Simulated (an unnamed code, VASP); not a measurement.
## NaTeRh: VASP beside the unnamed code

```xyz
3
Lattice="3.6454 0.0000 0.0000 -1.8227 3.1570 0.0000 0.0000 0.0000 5.0541" Properties=species:S:1:pos:R:3 pbc="T T T"
Na    0.0000    2.1047    1.2020
Te    0.0000    0.0000    0.0650
Rh    1.8227    1.0523    3.7871
```

Change from the starting cell: species swapped into the NiTeSe type (P3m1, No. 156).

Alike in both runs: task single point; functional PBE; k mesh 6 × 6 × 4; occupations gaussian, width 0.1 eV; no spin polarisation.

```csv
,VASP,unnamed code
version,VASP 6.6.1,unnamed code
potentials or method,"VASP PAW PBE potentials, release 64 (Na_pv, Te, Rh_pv), cutoff 520 eV","scalar-relativistic, plane waves, PAW"
valence electrons in the cell,28,42
```

```tsv
	VASP	unnamed code	unnamed code less VASP
gap on the k mesh at the Fermi level (eV)	none	none	-
rms of the force components (eV/Å)	2.205	2.189	-0.0153
```

Atom by atom the forces differ by 0.018 eV/Å (rms over components). A gap of «none» marks a metal or a gap that the smearing closes. VASP's potentials hold 28 valence electrons a cell and the unnamed code's 42, so a difference there can come from the potentials and not from the codes.

Spin-orbit coupling is off throughout.

How long it took:

- unnamed code: 2.7 s of wall time on 1 thread of an AMD EPYC 7B13 (Zen 3), started by `dft run input.yaml --threads 1 --pin off --max-ram 2560MiB --backend cpu --events-out ev --progress --plain --runs-dir out`.

Each run was timed once on a host shared with other jobs, which can slow it. A run may also have computed things that aren't shown. The unnamed code was a development build.
